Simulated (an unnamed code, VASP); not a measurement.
## Al in VASP and in the unnamed code

```
Al
1.0
    -1.60644    1.60644   -1.60644
    -3.21288   -3.21288    0.00000
    -5.35480    4.28384    8.03220
Al
8
Direct
  0.62500 0.48958 0.06250
  0.00000 0.84375 0.93750
  0.87500 0.44792 0.31250
  0.25000 0.96875 0.18750
  0.12500 0.40625 0.56250
  0.50000 0.92708 0.43750
  0.37500 0.36458 0.81250
  0.75000 0.88542 0.68750
```

Alike in both runs: task single point; functional PBEsol; k mesh 21 × 13 × 6; occupations gaussian, width 0.15 eV; no spin polarisation.

```csv
,VASP,unnamed code
version,VASP 6.6.1,unnamed code
potentials or method,"VASP PAW PBE potentials, release 64 (Al)","scalar-relativistic, plane waves, PAW"
plane-wave cutoff (eV),500,420
valence electrons in the cell,24,24
```

|  | VASP | unnamed code | unnamed code less VASP |
| --- | --- | --- | --- |
| gap on the k mesh at the Fermi level (eV) | none | none | - |
| pressure (GPa) | 2.8 | 2.8 | -0.07 |
| traceless stress, the component that is largest in VASP (GPa) | 3.59 | 3.57 | -0.021 |
| rms of the force components (eV/Å) | 1.097 | 1.092 | -0.0055 |

VASP's potentials were made for PBE, not for PBEsol. Atom by atom the forces differ by 0.005 eV/Å (rms over components). A gap of «none» marks a metal or a gap that the smearing closes.

Run times:

- unnamed code: 18 s of wall time on 2 threads of an AMD EPYC 9R45 (Zen 5), started by `dft run input.yaml --threads 2 --pin off --max-ram 5120MiB --backend cpu --events-out ev --progress --plain --runs-dir out`.

Each run was timed once on a host shared with other jobs, which can slow it. A time includes anything else that the run computed. The unnamed code was a development build. These times show the scale of the cost.
